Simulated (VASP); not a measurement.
# Al24H2O37 in VASP: further runs

The runs below take Al24H2O37 through single point, with LDA, PBEsol.

All numbers are computed with VASP 6.6.1; they aren't measurements. Logs are shortened: lines on timing, memory, paths and dates and some standing lists are left out, and cuts for length are marked.

## Step 1: The cell of the first run

The cell holds a slab with vacuum, 63 atoms: a = 9.518 Å, b = 9.518 Å, c = 21.506 Å, α = 90.00°, β = 90.00°, γ = 120.00°.

## Step 2: Single point, LDA

Contents of INCAR:

```
SYSTEM = Al24H2O37
PREC     = Accurate       ! precision mode
ENCUT    = 520            ! plane-wave cutoff, eV
EDIFF    = 1E-6           ! SCF threshold, eV
ISMEAR   = 0              ! smearing method
SIGMA    = 0.03           ! smearing width, eV
LREAL    = Auto         
LASPH    = .True.         ! aspherical terms in the spheres
NELM     = 120            ! most SCF steps
ALGO     = Normal         ! electronic algorithm
ISIF     = 2              ! what is computed and relaxed
LWAVE    = .False.        ! write WAVECAR
LCHARG   = .False.        ! write CHGCAR
NBANDS   = 185            ! bands
GGA_COMPAT= .False.      
NELMDL   = -8
```

Contents of KPOINTS:

```
Automatic mesh
0
Gamma
  1 1 1
  0 0 0
```

Contents of POSCAR:

```
Al24H2O37
1.0
    9.5180000000      0.0000000000      0.0000000000
   -4.7590000000      8.2428300000      0.0000000000
    0.0000000000      0.0000000000     21.5063460000
Al O H
24 37 2
Direct
    0.0000000000      0.0000000000      0.2169200000
    0.3363361500      0.1642063400      0.3002864400
   -0.0057882600     -0.0028843300      0.3509777200
    0.3333330000      0.1666670000      0.1162450000
    0.1666670000      0.3333330000      0.1941760000
    0.1655122400      0.3373975100      0.3161258900
    0.0000000000      0.5000000000      0.2169200000
    0.3341994600      0.6653343500      0.3056976500
   -0.0026331800      0.5008122500      0.3639522200
    0.3333330000      0.6666670000      0.1162450000
    0.1666670000      0.8333330000      0.1941760000
    0.1657208400      0.8331679300      0.3180862800
    0.5000000000      0.0000000000      0.2169200000
    0.8319469600      0.1681107400      0.3059532600
    0.5005243600      0.0006602300      0.3640212800
    0.8333330000      0.1666670000      0.1162450000
    0.6666670000      0.3333330000      0.1941760000
    0.6634719000      0.3357323900      0.3174135200
    0.5000000000      0.5000000000      0.2169200000
    0.8262780000      0.6632763100      0.3053288900
    0.5153106000      0.5173914000      0.3921717000
    0.8333330000      0.6666670000      0.1162450000
    0.6666670000      0.8333330000      0.1941760000
    0.6615446300      0.8281258600      0.3173834900
    0.1531200000      0.0000000000      0.1552100000
    0.0000000000      0.1531200000      0.1552100000
    0.3468800000      0.3468800000      0.1552100000
    0.4912084100      0.1741050800      0.3578850600
    0.3311366400      0.3282138600      0.3627191200
    0.1810751700      0.0119411000      0.3573477300
    0.0097982700      0.3340520500      0.2579127300
    0.1660175800      0.1764188600      0.2592779000
    0.3202221300      0.4845004200      0.2581953800
    0.1531200000      0.5000000000      0.1552100000
    0.0000000000      0.6531200000      0.1552100000
    0.3468800000      0.8468800000      0.1552100000
    0.4920846700      0.6688610600      0.3568591800
    0.3246729300      0.8209688600      0.3589558300
    0.1775832100      0.5052138000      0.3589104300
    0.0097874700      0.8376444800      0.2601407500
    0.1643375700      0.6769573500      0.2584275800
    0.3217090500      0.9867035300      0.2570551500
    0.6531200000      0.0000000000      0.1552100000
    0.5000000000      0.1531200000      0.1552100000
    0.8468800000      0.3468800000      0.1552100000
    0.9986984900      0.1780100800      0.3587451600
    0.8218317600      0.3202945600      0.3591708800
    0.6797824500      0.0041468500      0.3588361600
    0.5092935100      0.3319393000      0.2566592300
    0.6642692500      0.1761430000      0.2584206200
    0.8225735100      0.4887232000      0.2579832900
    0.6531200000      0.5000000000      0.1552100000
    0.5000000000      0.6531200000      0.1552100000
    0.8468800000      0.8468800000      0.1552100000
    0.9931478100      0.6763946000      0.3592746500
    0.8200068400      0.8164948400      0.3592438400
    0.6729739500      0.5048357300      0.3565655200
    0.5114729800      0.8353292900      0.2579794500
    0.6667592000      0.6801627800      0.2556993400
    0.8288116200      0.9915257200      0.2605456400
    0.4880061500      0.4859013500      0.4715973800
    0.5819806400      0.5188735400      0.4974962600
    0.2884475600      0.2538123500      0.3979928800
```

Potentials or basis: VASP PAW LDA potentials, release 64 (Al, O, H).

On the command line:

```console
cat potpaw_LDA.64/Al/POTCAR potpaw_LDA.64/O/POTCAR potpaw_LDA.64/H/POTCAR > POTCAR
mpirun -np 1 vasp_gam > vasp.out
```

OUTCAR:

```text
SYSTEM = Al24H2O37
   PREC = Accurate
   ENCUT = 520
   EDIFF = 1E-6
   ISMEAR = 0
   LREAL = Auto
   LASPH = .True.
   NELM = 120
   ISIF = 2
   NELMDL = -8

 ion  position               nearest neighbor table
   1  0.000  0.000  0.217-  40 1.85  60 1.85  32 1.87  25 1.97  54 1.97  26 1.97  23 2.79   5 2.79
                            11 2.79   3 2.88   2 3.30  20 3.36
   2  0.336  0.164  0.300-  42 1.87  49 1.87  28 1.89  32 1.90  30 1.91  29 2.08  18 2.72  12 2.76
                             6 2.86   3 3.02  15 3.03  13 3.24  19 3.30   1 3.30
   3  0.994  0.997  0.351-  56 1.70  46 1.71  30 1.72  60 2.49  40 2.52  32 2.59  24 2.84  12 2.85
                             1 2.88   6 2.90  14 2.91  20 2.92   2 3.02
   4  0.333  0.167  0.116-  27 1.85  25 1.85  44 1.85   5 3.22  17 3.22  11 3.22
   5  0.167  0.333  0.194-  27 1.85  26 1.85  34 1.85  33 2.00  31 2.03  32 2.04   6 2.62  19 2.79
                             1 2.79   7 2.79   4 3.22  16 3.22  10 3.22
   6  0.166  0.337  0.316-  39 1.80  46 1.80  33 1.90  29 1.91  31 1.93  32 1.96   5 2.62   8 2.71
                            14 2.76   2 2.86   3 2.90   9 2.92  21 3.32
   7  0.000  0.500  0.217-  31 1.85  41 1.86  51 1.86  34 1.97  45 1.97  35 1.97  17 2.79  11 2.79
                             5 2.79   9 3.16  14 3.34   8 3.35
   8  0.334  0.665  0.306-  37 1.85  39 1.89  38 1.91  58 1.95  33 1.95  41 1.96  24 2.71   6 2.71
                            12 2.78  15 3.04   9 3.05  21 3.29  19 3.33   7 3.35  13 3.35
   9  0.997  0.501  0.364-  55 1.69  47 1.70  39 1.70  12 2.91   6 2.92  18 2.93  14 3.01  20 3.02
                             8 3.05   7 3.16
  10  0.333  0.667  0.116-  36 1.85  34 1.85  53 1.85  11 3.22  23 3.22   5 3.22
  11  0.167  0.833  0.194-  36 1.85  35 1.85  25 1.85  42 2.00  41 2.02  40 2.07  12 2.66  13 2.79
                             7 2.79   1 2.79  10 3.22  22 3.22   4 3.22
  12  0.166  0.833  0.318-  38 1.80  55 1.81  30 1.84  40 1.95  41 1.96  42 1.97  11 2.66   2 2.76
                             8 2.78  20 2.81   3 2.85   9 2.91  15 2.93
  13  0.500  0.000  0.217-  58 1.85  42 1.85  50 1.85  43 1.97  36 1.97  44 1.97  11 2.79  17 2.79
                            23 2.79  15 3.16   2 3.24  14 3.34   8 3.35
  14  0.832  0.168  0.306-  47 1.89  48 1.89  46 1.92  50 1.93  60 1.93  31 1.94   6 2.76  18 2.78
                            24 2.81   3 2.91  15 3.00   9 3.01   7 3.34  13 3.34
  15  0.501  0.001  0.364-  48 1.69  38 1.70  28 1.70  24 2.93  12 2.93  18 2.94  14 3.00   2 3.03
                             8 3.04  13 3.16
  16  0.833  0.167  0.116-  45 1.85  43 1.85  26 1.85  17 3.22   5 3.22  23 3.22
  17  0.667  0.333  0.194-  45 1.85  44 1.85  52 1.85  49 2.01  51 2.02  50 2.03  18 2.65   7 2.79
                            13 2.79  19 2.79  16 3.22   4 3.22  22 3.22
  18  0.663  0.336  0.317-  57 1.78  28 1.81  47 1.82  49 1.95  51 1.96  50 1.98  17 2.65  20 2.71
[... 33 lines left out ...]
  46  0.999  0.178  0.359-   3 1.71   6 1.80  14 1.92
  47  0.822  0.320  0.359-   9 1.70  18 1.82  14 1.89
  48  0.680  0.004  0.359-  15 1.69  24 1.83  14 1.89
  49  0.509  0.332  0.257-  19 1.85   2 1.87  18 1.95  17 2.01
  50  0.664  0.176  0.258-  13 1.85  14 1.93  18 1.98  17 2.03
  51  0.823  0.489  0.258-   7 1.86  20 1.93  18 1.96  17 2.02
  52  0.653  0.500  0.155-  22 1.85  17 1.85  19 1.97
  53  0.500  0.653  0.155-  10 1.85  23 1.85  19 1.97
  54  0.847  0.847  0.155-  22 1.85  23 1.85   1 1.97
  55  0.993  0.676  0.359-   9 1.69  12 1.81  20 1.92
  56  0.820  0.816  0.359-   3 1.70  24 1.81  20 1.89
  57  0.673  0.505  0.357-  21 1.74  18 1.78  20 1.85
  58  0.511  0.835  0.258-  13 1.85  24 1.94   8 1.95  23 2.02
  59  0.667  0.680  0.256-  19 1.85  20 1.93  24 1.95  23 1.97
  60  0.829  0.992  0.261-   1 1.85  14 1.93  24 1.99  23 2.09   3 2.49
  61  0.488  0.486  0.472-  62 0.96  21 1.73
  62  0.582  0.519  0.497-  61 0.96
  63  0.288  0.254  0.398-  29 0.98

  LATTYP: Found a hexagonal cell.
 ALAT       =     9.5180000000
 C/A-ratio  =     2.2595446522

  Lattice vectors:

 A1 = (   9.5180000000,   0.0000000000,   0.0000000000)
 A2 = (  -4.7590000000,   8.2428300000,   0.0000000000)
 A3 = (   0.0000000000,   0.0000000000,  21.5063460000)

Analysis of symmetry for initial positions (statically):
=====================================================================
 Subroutine PRICEL returns:
 Original cell was already a primitive cell.

 Routine SETGRP: Setting up the symmetry group for a
 hexagonal supercell.

[... 190 lines left out ...]
 Subroutine IBZKPT returns following result:
 ===========================================

 Found      1 irreducible k-points:

 Following reciprocal coordinates:
            Coordinates               Weight
  0.000000  0.000000  0.000000      1.000000
   k-points           NKPTS =      1   k-points in BZ     NKDIM =      1   number of bands    NBANDS=    185
   number of dos      NEDOS =    301   number of ions     NIONS =     63
   total plane-waves  NPLWV = 829440
   dimension x,y,z NGX =    72 NGY =   72 NGZ =  160
   dimension x,y,z NGXF=   144 NGYF=  144 NGZF=  320
   ions per type =              24  37   2
   NGX,Y,Z   is equivalent  to a cutoff of  12.58, 12.58, 12.37 a.u.
   NGXF,Y,Z  is equivalent  to a cutoff of  25.15, 25.15, 24.74 a.u.
 SYSTEM =  Al24H2O37
   PREC   = accura    normal or accurate (medium, high low for compatibility)
   ISTART =      0    job   : 0-new  1-cont  2-samecut
   ICHARG =      2    charge: 1-file 2-atom 10-const
   ISPIN  =      1    spin polarized calculation?
   LNONCOLLINEAR =      F non collinear calculations
   LSORBIT =      F    spin-orbit coupling
   LASPH  =      T    aspherical Exc in radial PAW
   ENCUT  =  520.0 eV  38.22 Ry    6.18 a.u.  17.70 17.70 39.99*2*pi/ulx,y,z
   NELM   =    120;   NELMIN=  2; NELMDL= -8     # of ELM steps
   EDIFF  = 0.1E-05   stopping-criterion for ELM
   LREAL  =      T    real-space projection
   EDIFFG = 0.1E-04   stopping-criterion for IOM
   NSW    =      0    number of steps for IOM
   IBRION =     -1    ionic relax: 0-MD 1-quasi-New 2-CG
   NFREE  =      0    steps in history (QN), initial steepest desc. (CG)
   ISIF   =      2    stress and relaxation
   ISYM   =      2    0-nonsym 1-usesym 2-fastsym
   POTIM  = 0.5000    time-step for ionic-motion
   TEBEG  =    0.0;   TEEND  =   0.0 temperature during run
   PSTRESS=    0.0 pullay stress
   NELECT =     296.0000    total number of electrons
   NUPDOWN=      -1.0000    fix difference up-down
   EMIN   =  10.00;   EMAX   =-10.00  energy-range for DOS
   EFERMI =   0.00;   METHOD = LEGACY
   ISMEAR =     0;   SIGMA  =   0.03  broadening in eV -4-tet -1-fermi 0-gaus
   EFERMI_NEDOS =   21; number of points for ismear=-14 and -15
   IALGO  =     38    algorithm
   IMIX   =      4    mixing-type and parameters
     AMIX     =   0.40;   BMIX     =  1.00
     AMIX_MAG =   1.60;   BMIX_MAG =  1.00
  volume/ion in A,a.u.               =      26.78       180.74
  Fermi-wavevector in a.u.,A,eV,Ry     =   0.916451  1.731841 11.427290  0.839882
  Thomas-Fermi vector in A             =   2.041308
   LORBIT       =      0    0 simple, 1 ext, 2 COOP (PROOUT), +10 PAW based schemes
   GGA     = CA    functional components
   LHFCALC =     F    Hartree Fock is set to
   AEXX    =    0.0000 exact exchange contribution
   IVDW    =     0    specifies the selected vdW correction
   LEPSILON=     F    determine dielectric tensor
   LRPA    =     F    only Hartree local field effects (RPA)
 non-spin polarized calculation
 Gauss-broadening in eV      SIGMA  =   0.03
  energy-cutoff  :      520.00
  volume of cell :     1687.29
 maximum number of plane-waves:     22759
 NGX is ok and might be reduce to    70
   NGX = 35   NGY = 35   NGZ = 79

 number of electron     295.9999981 magnetization

 Free energy of the ion-electron system (eV)
  ---------------------------------------------------
  ext. energy  EPLUGINS =         0.00000000
  ---------------------------------------------------
  free energy    TOTEN  =      -485.43932826 eV

  energy without entropy =     -485.43932826  energy(sigma->0) =     -485.43932826

 E-fermi :  -1.3047     XC(G=0):  -4.6433

 val. band max:       -1.5319972803   @ k =   0.0000   0.0000   0.0000
 cond. band min:      -1.0300920036   @ k =   0.0000   0.0000   0.0000
 fundamental gap:      0.5019052767
 Fermi energy:        -1.3047497705

 k-point     1 :       0.0000    0.0000    0.0000
  band No.  band energies     occupation
      1     -21.3487      2.00000
      2     -20.6003      2.00000
      3     -19.8706      2.00000
      4     -19.8288      2.00000
      5     -19.7594      2.00000
      6     -19.5604      2.00000
[... 152 lines left out ...]
    159       3.9414      0.00000
    160       4.2204      0.00000
 [bands above 160 left out]

------------------------ aborting loop because EDIFF is reached ----------------------------------------

  FORCE on cell =-STRESS in cart. coord.  units (eV):
  Direction    XX          YY          ZZ          XY          YZ          ZX
  --------------------------------------------------------------------------------------
  -------------------------------------------------------------------------------------
  Total       -4.2726969     -2.5759185    -58.5500807      0.6028366     -0.1431783      0.1601323
  in kB       -4.0571774     -2.4459864    -55.5967505      0.5724289     -0.1359562      0.1520551
  external PRESSURE =     -20.6999714 kB  Pullay stress =       0.0000000 kB

 VOLUME and BASIS-vectors are now :
 -----------------------------------------------------------------------------
  energy-cutoff  :      520.00
  volume of cell :     1687.29
      direct lattice vectors                 reciprocal lattice vectors
     9.518000000  0.000000000  0.000000000     0.105064089  0.060658779  0.000000000
    -4.759000000  8.242830000  0.000000000     0.000000000  0.121317557  0.000000000
     0.000000000  0.000000000 21.506346000     0.000000000  0.000000000  0.046497903

 POSITION                                       TOTAL-FORCE (eV/Angst)
 -----------------------------------------------------------------------------------
      0.00000      0.00000      4.66516        -0.063279      0.010125     -2.871856
      2.41979      1.35352      6.45806         0.010244      0.031569      0.075774
      4.71763      8.21905      7.54825        -0.010573      0.002275      0.035835
      2.37950      1.37381      2.50001         0.055385      0.037862      6.936044
      0.00000      2.74761      4.17602        -0.074944      0.195198     -0.702065
     -0.03033      2.78111      6.79871         0.047584      0.040347      0.062085
[... 55 lines left out ...]
      3.06997      4.27699     10.69933         0.214795      0.051346      0.208255
      1.53755      2.09213      8.55937         0.011554     -0.306215      0.333808
 -----------------------------------------------------------------------------------
    total drift:                               -0.008234      0.016261      0.055394

  FREE ENERGIE OF THE ION-ELECTRON SYSTEM (eV)
  ---------------------------------------------------
  free  energy   TOTEN  =      -485.4393282560 eV

  energy  without entropy=     -485.4393282560  energy(sigma->0) =     -485.43932826
```

Run time: 16 min. Hardware: 1 thread of Oxide Virtual Turin-like, shared host; peak memory 1 GiB.

What came out:

```
Free energy   : -485.4393 eV
Largest force : 6.978 eV/Å
```

Forces on the atoms (eV/Å):
```
Al  -0.063  0.010 -2.872
Al   0.010  0.032  0.076
Al  -0.011  0.002  0.036
Al   0.055  0.038  6.936
Al  -0.075  0.195 -0.702
Al   0.048  0.040  0.062
Al  -0.082  0.055 -2.238
Al   0.018 -0.015  0.124
Al   0.011 -0.005 -0.051
Al   0.015 -0.003  6.978
Al   0.154 -0.097 -0.562
Al   0.012 -0.016  0.051
Al   0.122 -0.057 -2.378
Al  -0.004 -0.001  0.103
Al  -0.003 -0.006 -0.059
Al  -0.016  0.038  6.973
Al  -0.005  0.001 -0.494
Al  -0.016  0.008  0.057
Al  -0.047  0.155 -1.770
Al  -0.016 -0.010  0.112
Al  -0.090 -0.079  0.054
Al  -0.066 -0.032  6.963
Al   0.026 -0.273 -0.513
Al   0.003 -0.014  0.067
O    1.822  0.491 -0.897
O   -1.322  1.360 -0.905
O   -0.549 -1.993 -1.057
O    0.033 -0.029 -0.383
O   -0.017  0.309 -0.552
O   -0.053  0.021 -0.413
O    0.108  0.037  0.040
O   -0.080  0.040  0.041
O   -0.055 -0.116  0.002
O    1.866  0.509 -1.035
O   -1.401  1.472 -0.945
O   -0.507 -1.919 -1.077
O    0.045 -0.013 -0.269
O   -0.009  0.053 -0.409
O   -0.059 -0.021 -0.409
O    0.082  0.060  0.059
O   -0.084  0.078  0.030
O   -0.034 -0.090  0.030
O    1.989  0.513 -0.939
O   -1.411  1.330 -1.101
O   -0.491 -1.932 -1.059
O    0.046 -0.039 -0.445
O    0.014  0.048 -0.412
O   -0.043 -0.014 -0.415
O    0.126  0.005  0.001
O   -0.084  0.072  0.036
O   -0.021 -0.112  0.028
O    1.937  0.521 -1.125
O   -1.503  1.360 -1.140
O   -0.447 -1.764 -1.017
O    0.048 -0.026 -0.413
O    0.004  0.046 -0.453
O   -0.028  0.008 -0.254
O    0.105  0.038  0.029
O   -0.086  0.097  0.003
O    0.011 -0.088  0.049
O   -0.161 -0.021 -0.715
H    0.215  0.051  0.208
H    0.012 -0.306  0.334
```

Caveat: the k points lie up to 0.76 Å⁻¹ apart; there is no dipole correction, which matters where the two faces differ.

(Part 1 of 2 ends here.)
